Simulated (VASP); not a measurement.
# Si3Ge2 (Cmmm) in VASP: a series of runs

Si3Ge2 is run at these levels: PBE; tasks: single point.

Everything below comes from runs of VASP 6.6.1. Logs are shortened: lines on timing, memory, paths and dates and some standing lists are left out, and cuts for length are marked.

## Step 1: The cell of the first run

It takes space group Cmmm (No. 65, orthorhombic). Conventional cell: a = 5.471 Å, b = 7.765 Å, c = 5.503 Å, α = 90.00°, β = 90.00°, γ = 90.00°. Si (site symmetry 2/m) has 4 Si at 2.37 to 2.74 Å and 4 Ge at 2.78 Å within 3.1 Å. Within 3.1 Å of Si (site symmetry mmm) lie 4 Si at 2.37 Å and 4 Ge at 3.09 Å. Ge (site symmetry mm2) has 2 Ge at 2.62 to 2.88 Å and 6 Si at 2.78 to 3.09 Å within 3.5 Å.

The cell was generated, and may not be a known phase.

## Step 2: Single point, PBE

Contents of INCAR:

```
PREC = Accurate
ENCUT = 500
EDIFF = 1E-6
ISMEAR = 0
SIGMA = 0.2
LREAL = False
LASPH = True
NELM = 120
ALGO = Normal
ISIF = 2
LWAVE = False
LCHARG = False
GGA = PE
NBANDS = 28
GGA_COMPAT = False
```

Contents of KPOINTS:

```
regular mesh
0
Gamma
  5 5 3
```

Contents of POSCAR:

```
Si3Ge2
1.0
    2.7357349003     -3.8826182088      0.0000000000
    2.7357349003      3.8826182088      0.0000000000
    0.0000000000      0.0000000000      5.5027306302
Si Ge
3 2
Direct
    0.0000000000      0.5000000000      0.5000000000
    0.5000000000      0.0000000000      0.5000000000
    0.5000000000      0.5000000000      0.5000000000
    0.0000000000      0.0000000000      0.7616737379
    0.0000000000      0.0000000000      0.2383262621
```

Potentials or basis: VASP PAW PBE potentials, release 64 (Si, Ge_d).

On the command line:

```sh
$ cat potpaw_PBE.64/Si/POTCAR potpaw_PBE.64/Ge_d/POTCAR > POTCAR
$ mpirun -np 1 vasp_std > vasp.out
```

OUTCAR:

```text
PREC = Accurate
   ENCUT = 500
   EDIFF = 1E-6
   ISMEAR = 0
   LREAL = False
   LASPH = True
   NELM = 120
   ISIF = 2
   GGA = PE

 ion  position               nearest neighbor table
   1  0.000  0.500  0.500-   3 2.37   3 2.37   2 2.74   2 2.74   4 2.78   5 2.78   4 2.78   5 2.78

   2  0.500  0.000  0.500-   3 2.37   3 2.37   1 2.74   1 2.74   4 2.78   4 2.78   5 2.78   5 2.78

   3  0.500  0.500  0.500-   1 2.37   2 2.37   2 2.37   1 2.37
   4  0.000  0.000  0.762-   5 2.62   2 2.78   1 2.78   1 2.78   2 2.78   5 2.88
   5  0.000  0.000  0.238-   4 2.62   2 2.78   1 2.78   1 2.78   2 2.78   4 2.88

  LATTYP: Found a base centered orthorhombic cell.
 ALAT       =     5.4714698006
 B/A-ratio  =     1.4192231157
 C/A-ratio  =     1.0057134245

  Lattice vectors:

 A1 = (   2.7357349003,  -3.8826182088,   0.0000000000)
 A2 = (   2.7357349003,   3.8826182088,   0.0000000000)
 A3 = (   0.0000000000,   0.0000000000,   5.5027306302)

Analysis of symmetry for initial positions (statically):
=====================================================================
 Subroutine PRICEL returns:
 Original cell was already a primitive cell.

 Routine SETGRP: Setting up the symmetry group for a
 base centered orthorhombic supercell.

 Subroutine GETGRP returns: Found  8 space group operations
 (whereof  8 operations were pure point group operations)
 out of a pool of  8 trial point group operations.

The static configuration has the point symmetry D_2h.

Analysis of symmetry for dynamics (positions and initial velocities):
=====================================================================
 Subroutine PRICEL returns:
 Original cell was already a primitive cell.

 Routine SETGRP: Setting up the symmetry group for a
 base centered orthorhombic supercell.

 Subroutine GETGRP returns: Found  8 space group operations
 (whereof  8 operations were pure point group operations)
 out of a pool of  8 trial point group operations.

The dynamic configuration has the point symmetry D_2h.

 Subroutine INISYM returns: Found  8 space group operations
 (whereof  8 operations are pure point group operations),
 and found     1 'primitive' translations

----------------------------------------------------------------------------------------

                                     Primitive cell

  volume of cell :     116.8980

  direct lattice vectors                    reciprocal lattice vectors
     2.735734900 -3.882618209  0.000000000     0.182766247 -0.128779080  0.000000000
     2.735734900  3.882618209  0.000000000     0.182766247  0.128779080  0.000000000
     0.000000000  0.000000000  5.502730630     0.000000000  0.000000000  0.181727958

  length of vectors
     4.749628364  4.749628364  5.502730630     0.223578962  0.223578962  0.181727958

  position of ions in fractional coordinates (direct lattice)
     0.000000000  0.500000000  0.500000000
     0.500000000  0.000000000  0.500000000
     0.500000000  0.500000000  0.500000000
     0.000000000  0.000000000  0.761673738
     0.000000000  0.000000000  0.238326262

  ion indices of the primitive-cell ions
   primitive index   ion index
                 1           1
                 2           2
                 3           3
                 4           4
                 5           5

----------------------------------------------------------------------------------------

 KPOINTS: regular mesh

Automatic generation of k-mesh.
 Grid dimensions read from file:
 generate k-points for:    5    5    3

 Generating k-lattice:

  Cartesian coordinates                     Fractional coordinates (reciprocal lattice)
     0.036553249 -0.025755816  0.000000000     0.200000000  0.000000000  0.000000000
     0.036553249  0.025755816  0.000000000     0.000000000  0.200000000  0.000000000
     0.000000000  0.000000000  0.060575986     0.000000000  0.000000000  0.333333333

  Length of vectors
     0.044715792  0.044715792  0.060575986

  Shift w.r.t. Gamma in fractional coordinates (k-lattice)
     0.000000000  0.000000000  0.000000000

 Subroutine IBZKPT returns following result:
 ===========================================

 Found     18 irreducible k-points:

 Following reciprocal coordinates:
            Coordinates               Weight
  0.000000  0.000000  0.000000      1.000000
  0.200000  0.000000  0.000000      4.000000
  0.400000 -0.000000  0.000000      4.000000
  0.200000  0.200000  0.000000      2.000000
  0.400000  0.200000  0.000000      4.000000
 -0.400000  0.200000  0.000000      4.000000
[... 10 lines left out ...]
  0.400000  0.400000  0.333333      4.000000
 -0.400000  0.400000  0.333333      4.000000
   k-points           NKPTS =     18   k-points in BZ     NKDIM =     18   number of bands    NBANDS=     28
   number of dos      NEDOS =    301   number of ions     NIONS =      5
   total plane-waves  NPLWV =  51840
   dimension x,y,z NGX =    36 NGY =   36 NGZ =   40
   dimension x,y,z NGXF=    72 NGYF=   72 NGZF=   80
   ions per type =               3   2
   NGX,Y,Z   is equivalent  to a cutoff of  12.60, 12.60, 12.08 a.u.
   NGXF,Y,Z  is equivalent  to a cutoff of  25.20, 25.20, 24.17 a.u.
 SYSTEM =  unknown system
   PREC   = accura    normal or accurate (medium, high low for compatibility)
   ISTART =      0    job   : 0-new  1-cont  2-samecut
   ICHARG =      2    charge: 1-file 2-atom 10-const
   ISPIN  =      1    spin polarized calculation?
   LNONCOLLINEAR =      F non collinear calculations
   LSORBIT =      F    spin-orbit coupling
   LASPH  =      T    aspherical Exc in radial PAW
   ENCUT  =  500.0 eV  36.75 Ry    6.06 a.u.   8.66  8.66 10.03*2*pi/ulx,y,z
   NELM   =    120;   NELMIN=  2; NELMDL= -5     # of ELM steps
   EDIFF  = 0.1E-05   stopping-criterion for ELM
   LREAL  =      F    real-space projection
   EDIFFG = 0.1E-04   stopping-criterion for IOM
   NSW    =      0    number of steps for IOM
   IBRION =     -1    ionic relax: 0-MD 1-quasi-New 2-CG
   NFREE  =      0    steps in history (QN), initial steepest desc. (CG)
   ISIF   =      2    stress and relaxation
   ISYM   =      2    0-nonsym 1-usesym 2-fastsym
   POTIM  = 0.5000    time-step for ionic-motion
   TEBEG  =    0.0;   TEEND  =   0.0 temperature during run
   PSTRESS=    0.0 pullay stress
   NELECT =      40.0000    total number of electrons
   NUPDOWN=      -1.0000    fix difference up-down
   EMIN   =  10.00;   EMAX   =-10.00  energy-range for DOS
   EFERMI =   0.00;   METHOD = LEGACY
   ISMEAR =     0;   SIGMA  =   0.20  broadening in eV -4-tet -1-fermi 0-gaus
   EFERMI_NEDOS =   21; number of points for ismear=-14 and -15
   IALGO  =     38    algorithm
   IMIX   =      4    mixing-type and parameters
     AMIX     =   0.40;   BMIX     =  1.00
     AMIX_MAG =   1.60;   BMIX_MAG =  1.00
  volume/ion in A,a.u.               =      23.38       157.77
  Fermi-wavevector in a.u.,A,eV,Ry     =   1.145054  2.163838 17.839250  1.311148
  Thomas-Fermi vector in A             =   2.281743
   LORBIT       =      0    0 simple, 1 ext, 2 COOP (PROOUT), +10 PAW based schemes
   GGA     = PE    functional components
   LHFCALC =     F    Hartree Fock is set to
   AEXX    =    0.0000 exact exchange contribution
   IVDW    =     0    specifies the selected vdW correction
   LEPSILON=     F    determine dielectric tensor
   LRPA    =     F    only Hartree local field effects (RPA)
 non-spin polarized calculation
 Gauss-broadening in eV      SIGMA  =   0.20
  energy-cutoff  :      500.00
  volume of cell :      116.90
 maximum number of plane-waves:      2981
   NGX = 17   NGY = 17   NGZ = 21

 number of electron      40.0000008 magnetization

 Free energy of the ion-electron system (eV)
  ---------------------------------------------------
  ext. energy  EPLUGINS =         0.00000000
  ---------------------------------------------------
  free energy    TOTEN  =       -22.20761087 eV

  energy without entropy =      -22.17631287  energy(sigma->0) =      -22.19196187

 E-fermi :   4.5827     XC(G=0):  -9.0468

 val. band max:        4.5663543931   @ k =   0.4000   0.2000   0.0000
 cond. band min:       4.6435492765   @ k =   0.0000   0.0000   0.3333
 fundamental gap:      0.0771948834
 Fermi energy:         4.5826903767

 k-point     1 :       0.0000    0.0000    0.0000
  band No.  band energies     occupation
      1     -20.0578      2.00000
      2     -19.9970      2.00000
      3     -19.9819      2.00000
      4     -19.9594      2.00000
      5     -19.9525      2.00000
      6     -19.9497      2.00000
[... 20 lines left out ...]
     27       8.3548      0.00000
     28       9.4954      0.00000

 k-point     2 :       0.2000    0.0000    0.0000
  band No.  band energies     occupation
      1     -20.0577      2.00000
      2     -19.9972      2.00000
      3     -19.9821      2.00000
      4     -19.9591      2.00000
      5     -19.9525      2.00000
      6     -19.9496      2.00000
[... 20 lines left out ...]
     27       8.6526      0.00000
     28       9.6168      0.00000

 k-point     3 :       0.4000   -0.0000    0.0000
  band No.  band energies     occupation
      1     -20.0576      2.00000
      2     -19.9974      2.00000
      3     -19.9823      2.00000
      4     -19.9587      2.00000
      5     -19.9524      2.00000
      6     -19.9493      2.00000
[... 20 lines left out ...]
     27       8.9426      0.00000
     28      10.1663      0.00000

 k-point     4 :       0.2000    0.2000    0.0000
  band No.  band energies     occupation
      1     -20.0576      2.00000
      2     -19.9973      2.00000
      3     -19.9822      2.00000
      4     -19.9589      2.00000
      5     -19.9524      2.00000
      6     -19.9494      2.00000
[... 392 lines left out ...]
     27       8.9011      0.00000
     28      11.1674      0.00000

 k-point    17 :       0.4000    0.4000    0.3333
  band No.  band energies     occupation
      1     -20.0166      2.00000
      2     -19.9814      2.00000
      3     -19.9660      2.00000
      4     -19.9558      2.00000
      5     -19.9509      2.00000
      6     -19.9501      2.00000
[... 20 lines left out ...]
     27       9.2240      0.00000
     28       9.9264      0.00000

 k-point    18 :      -0.4000    0.4000    0.3333
  band No.  band energies     occupation
      1     -20.0166      2.00000
      2     -19.9814      2.00000
      3     -19.9660      2.00000
      4     -19.9557      2.00000
      5     -19.9509      2.00000
      6     -19.9501      2.00000
[... 20 lines left out ...]
     27       9.7663      0.00000
     28      10.2676      0.00000

------------------------ aborting loop because EDIFF is reached ----------------------------------------

  FORCE on cell =-STRESS in cart. coord.  units (eV):
  Direction    XX          YY          ZZ          XY          YZ          ZX
  --------------------------------------------------------------------------------------
  -------------------------------------------------------------------------------------
  Total        0.3427057     -0.5511129     -0.0726525      0.0000000      0.0000000      0.0000000
  in kB        4.6970470     -7.5534301     -0.9957594      0.0000000      0.0000000      0.0000000
  external PRESSURE =      -1.2840475 kB  Pullay stress =       0.0000000 kB

 VOLUME and BASIS-vectors are now :
 -----------------------------------------------------------------------------
  energy-cutoff  :      500.00
  volume of cell :      116.90
      direct lattice vectors                 reciprocal lattice vectors
     2.735734900 -3.882618209  0.000000000     0.182766247 -0.128779080  0.000000000
     2.735734900  3.882618209  0.000000000     0.182766247  0.128779080  0.000000000
     0.000000000  0.000000000  5.502730630     0.000000000  0.000000000  0.181727958

 POSITION                                       TOTAL-FORCE (eV/Angst)
 -----------------------------------------------------------------------------------
      1.36787      1.94131      2.75137         0.000000      0.000000     -0.000000
      1.36787     -1.94131      2.75137         0.000000      0.000000     -0.000000
      2.73573      0.00000      2.75137         0.000000      0.000000     -0.000000
      0.00000      0.00000      4.19129        -0.000000      0.000000     -0.028582
      0.00000      0.00000      1.31145         0.000000      0.000000      0.028582
 -----------------------------------------------------------------------------------
    total drift:                               -0.000000     -0.000000      0.000000

  FREE ENERGIE OF THE ION-ELECTRON SYSTEM (eV)
  ---------------------------------------------------
  free  energy   TOTEN  =       -22.2076108742 eV

  energy  without entropy=      -22.1763128681  energy(sigma->0) =      -22.19196187
```

It took 54 s on 1 thread of Intel Xeon 8481C, shared host; peak memory 0.23 GiB.

What came out:

- Free energy: -22.2076 eV
- Pressure: -0.1 GPa
- Largest force: 0.029 eV/Å
- Band gap on the k mesh: zero (bands 20 and 21 overlap by 1.50 eV)

Forces on the atoms (eV/Å):
```
Si   0.000  0.000  0.000
Si   0.000  0.000  0.000
Si   0.000  0.000  0.000
Ge   0.000  0.000 -0.029
Ge   0.000  0.000  0.029
```

Caveat: the k points lie up to 0.38 Å⁻¹ apart, too coarse for converged energies and pressures of a metal.

## Step 3: Single point, PBE

This run uses another cell than the first one, of 18.31 Å³/atom.

Contents of INCAR:

```
ALGO = Normal ; EDIFF = 1E-6
ENCUT = 500 ; GGA = PE
GGA_COMPAT = F ; ISIF = 2
ISMEAR = 0 ; LASPH = T
LCHARG = T ; LELF = T
LREAL = F ; LVHAR = T
LWAVE = F ; NBANDS = 28
NELM = 120 ; PREC = Accurate
SIGMA = 0.2
```

Contents of KPOINTS:

```
k-points
0
Gamma
  5 5 3
```

Contents of POSCAR:

```
Si3Ge2
1.0
    2.2677558561     -3.8458448177      0.0000000000
    2.2677558561      3.8458448177      0.0000000000
    0.0000000000      0.0000000000      5.2473890723
Si Ge
3 2
Direct
    0.3312462818      0.6687537182      0.0000000000
    0.6687537182      0.3312462818      0.0000000000
    0.0000000000      0.0000000000      0.0000000000
    0.8263739801      0.1736260199      0.5000000000
    0.1736260199      0.8263739801      0.5000000000
```

Potentials or basis: VASP PAW PBE potentials, release 64 (Si, Ge_d).

On the command line:

```sh
$ cat potpaw_PBE.64/Si/POTCAR potpaw_PBE.64/Ge_d/POTCAR > POTCAR
$ mpirun -np 1 vasp_std > vasp.out
```

Run time: 59 s. Hardware: 1 thread of Intel Xeon 8481C, shared host; peak memory 0.22 GiB.

Results (log left out):

```
Free energy            : -22.9497 eV
Pressure               : -0.2 GPa
Largest force          : 0.025 eV/Å
Band gap on the k mesh : zero (bands 20 and 21 overlap by 2.49 eV)
```

Forces on the atoms (eV/Å):
```
Si   0.000  0.007  0.000
Si   0.000 -0.007  0.000
Si   0.000  0.000  0.000
Ge   0.000  0.025  0.000
Ge   0.000 -0.025  0.000
```

Stress tensor (GPa, compression positive):
```
-0.01  0.00  0.00
 0.00 -0.11  0.00
 0.00  0.00 -0.35
```

Levels at points of the mesh, in eV from the Fermi level:
| k point | band 16 | band 17 | band 18 | band 19 | band 20 | band 21 | band 22 | band 23 | band 24 | band 25 |
| --- | --- | --- | --- | --- | --- | --- | --- | --- | --- | --- |
| (0.00, 0.00, 0.00) | -4.00 | -3.30 | -3.17 | -3.07 | -1.20 | -0.84 | 0.31 | 0.84 | 2.04 | 3.10 |

Caveat: the k points lie up to 0.40 Å⁻¹ apart, too coarse for converged energies and pressures of a metal.

The gap in the log of VASP goes by the Fermi energy; the results here count the filled bands.